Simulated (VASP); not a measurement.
**TiPt3: vibrations by perturbation theory with PBEsol**

Crystal: TiPt3.

```
CELL_PARAMETERS angstrom
3.89700 0.00000 0.00000
0.00000 3.89700 0.00000
0.00000 0.00000 3.89700
ATOMIC_POSITIONS crystal
Pt 0.50000 0.50000 0.00000
Pt 0.50000 0.00000 0.50000
Pt 0.00000 0.50000 0.50000
Ti 0.00000 0.00000 0.00000
```

| Quantity | Value |
| --- | --- |
| Program | VASP 6.6.1 |
| Task | vibrations by perturbation theory |
| Functional | PBEsol |
| Potentials or basis | VASP PAW PBE potentials, release 64 (Pt, Ti_sv) |
| Cutoff | 520 eV |
| k mesh | 6 × 6 × 6 |
| Occupations | fermi-dirac, width 0.05 eV |
| Spin | no spin polarisation |
| Dipole correction | no |
| Further INCAR settings | ALGO = Normal; EDIFF = 1e-08; NBANDS = 29; IBRION = 8; NSW = 1 |

```json
{
 "Highest phonon frequency at Γ": "179 cm⁻¹"
}
```

Phonon frequencies in cm⁻¹ (negative: imaginary):
```
              q point                                frequencies
(0.000, 0.000, 0.000)  0 0 0 108 108 108 163 163 163 179 179 179
```

Run time: 15 min on 1 thread of Intel(R) Xeon(R) Platinum 8259CL CPU @ 2.50GHz (Skylake/Cascade Lake), with other jobs on the host, peak memory 0.36 GiB.
